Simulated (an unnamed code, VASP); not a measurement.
**One calculation of MgZr2O3, two programs**

```
Mg Zr O
1.0
     3.27000    0.00000    0.00000
    -1.63500    2.83190    0.00000
     0.00000    0.00000    8.03000
Mg Zr O
1 2 3
Cartesian
  0.0000 0.0000 0.0000
  1.6350 0.9440 5.3536
  0.0000 1.8879 2.6764
  0.0000 1.8879 6.6914
  1.6350 0.9440 1.3386
  0.0000 0.0000 4.0150
```

Alike in both runs: task relaxation of cell and atoms; functional PBE; k mesh 4 × 4 × 2; occupations gaussian, width 0.15 eV; no spin polarisation.

```csv
,VASP,unnamed code
version,VASP 6.6.1,unnamed code
potentials or method,"VASP PAW PBE potentials, release 64 (Mg, Zr_sv, O)","scalar-relativistic, plane waves, PAW"
plane-wave cutoff (eV),600,420
valence electrons in the cell,44,52
```

```csv
,VASP,unnamed code,unnamed code less VASP
relaxed volume (Å³/atom),11.47,11.33,-0.135
relaxed length of the cell vector where the two differ most in proportion (Å),8.020,8.577,+0.5569
```

VASP's potentials hold 44 valence electrons a cell and the unnamed code's 52, so a difference there can come from the potentials and not from the codes.

The k mesh is coarse, so the values compare programs but aren't converged.

How long it took:

|  | VASP | unnamed code |
| --- | --- | --- |
| wall time | not given | 17 s |
| run on | 1 core | 1 thread |
| processor | Intel Xeon 8259CL | Intel Xeon at 2.7 GHz |
| launch command | `mpirun -np 1 vasp_std > vasp.out` | `dft run input.yaml --threads 1 --pin off --max-ram 2560MiB --backend cpu --events-out ev --progress --plain --runs-dir out` |

Each time is that of a single run on a shared host, so it is rough. The unnamed code's time covers its whole relaxation, of 11 steps. The unnamed code was a development build. These times show the scale of the cost.
